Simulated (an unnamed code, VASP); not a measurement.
LiC2 in VASP and in the unnamed code

```
Li C
1.0
     3.87085   -4.08227    0.00000
     3.87085    4.08227    0.00000
     0.00000    0.00000    2.64041
Li C
2 4
Direct
  0.00000 0.50000 0.00000
  0.50000 0.00000 0.00000
  0.00520 0.18275 0.50000
  0.99480 0.81725 0.50000
  0.18275 0.00520 0.50000
  0.81725 0.99480 0.50000
```

Alike in both runs: task relaxation of cell and atoms; functional PBE; k mesh 8 × 8 × 14; occupations gaussian, width 0.1 eV; no spin polarisation.

|  | VASP | unnamed code |
| --- | --- | --- |
| version | VASP 6.6.1 | unnamed code |
| potentials or method | VASP PAW PBE potentials, release 64 (Li_sv, C) | scalar-relativistic, plane waves, PAW |
| plane-wave cutoff (eV) | 600 | 420 |
| valence electrons in the cell | 22 | 22 |

The unnamed code gave:

| Item | Value |
| --- | --- |
| gap on the k mesh at the Fermi level, each at its own relaxed structure (eV) | none |
| relaxed volume (Å³/atom) | 13.92 |
| relaxed length of the cell vector where the two differ most in proportion (Å) | 5.639 |

Task: What did VASP give for the same quantities?

Result: gap on the k mesh at the Fermi level, each at its own relaxed structure (eV): none; relaxed volume (Å³/atom): 13.81; relaxed length of the cell vector where the two differ most in proportion (Å): 5.615.

A gap of «none» marks a metal or a gap that the smearing closes. The unnamed code's warnings: xc potential rough in thin density.

Noted on VASP's run: the cutoff is under 1.25 times that of the potentials, so the pressure is a little rough.

Cost of the runs:

- unnamed code: 126 s of wall time on 1 thread of an Arm Neoverse V1, started by `dft run input.yaml --threads 1 --pin off --max-ram 2560MiB --backend cpu --events-out ev --progress --plain --runs-dir out`.

Each time is that of a single run on a shared host, so it is rough. The unnamed code's time covers its whole relaxation, of 8 steps. The unnamed code was a development build. These times show the scale of the cost.
